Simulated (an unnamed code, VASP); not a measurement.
**Two plane-wave programs on KF**

Contents of INCAR:

```
SYSTEM = KF
PREC = Accurate
ENCUT = 600
EDIFF = 1E-6
ISMEAR = 0
SIGMA = 0.02
LREAL = .FALSE.
LASPH = .TRUE.
NELM = 120
ALGO = Normal
ISIF = 2
LWAVE = .FALSE.
LCHARG = .FALSE.
GGA = PE
NBANDS = 15
GGA_COMPAT = .FALSE.
```

KPOINTS

```
Automatic mesh
0
G
  8 8 8
  0 0 0
```

File POSCAR:

```
KF
1.0
    0.0000000000      2.6254796839      2.6254796839
    2.6254796839      0.0000000000      2.6254796839
    2.6254796839      2.6254796839      0.0000000000
K F
1 1
Direct
    0.0000000000      0.0000000000      0.0000000000
    0.5000000000      0.5000000000      0.5000000000
```

Input for the unnamed code:

```yaml
crystal:
  lattice:
    - [0.0, 2.6254796839, 2.6254796839]
    - [2.6254796839, 0.0, 2.6254796839]
    - [2.6254796839, 2.6254796839, 0.0]
  atoms:
    - { symbol: K, position: [0.0, 0.0, 0.0] }
    - { symbol: F, position: [0.5, 0.5, 0.5] }
basis:
  ecutwfc: 420
kpoints:
  mp_grid: { grid: [8, 8, 8] }
hamiltonian:
  xc: pbe
scf:
  occupations: { method: gaussian, width: 0.02 }
output:
  forces: true
  stress: true
  eigenvalues: true
```

Alike in both runs: task single point; functional PBE; k mesh 8 × 8 × 8; occupations gaussian, width 0.02 eV; no spin polarisation.

|  | VASP | unnamed code |
| --- | --- | --- |
| version | VASP 6.6.1 | unnamed code |
| potentials or method | VASP PAW PBE potentials, release 64 (K_sv, F) | scalar-relativistic, plane waves, PAW |
| plane-wave cutoff (eV) | 600 | 420 |
| valence electrons in the cell | 16 | 16 |

VASP gave:

| Quantity | Value |
| --- | --- |
| gap on the k mesh at the Fermi level (eV) | 6.45 |
| least direct gap on the mesh (eV) | 6.45 |
| pressure (GPa) | 3.5 |

Problem. Which values does the unnamed code return?

Solution. gap on the k mesh at the Fermi level (eV): 6.47; least direct gap on the mesh (eV): 6.47; pressure (GPa): 3.5.

The functional is the same, so the differences come from potentials, cutoffs and numerics.

Cost of the runs:

- unnamed code: 0.55 s of wall time on 1 thread of an Intel Xeon 6975P-C (Granite Rapids), started by `dft run input.yaml --threads 1 --pin off --max-ram 2560MiB --backend cpu --events-out ev --progress --plain --runs-dir out`.

Each time is that of a single run on a shared host, so it is rough. A run may also have computed things that aren't shown. The unnamed code was a development build.
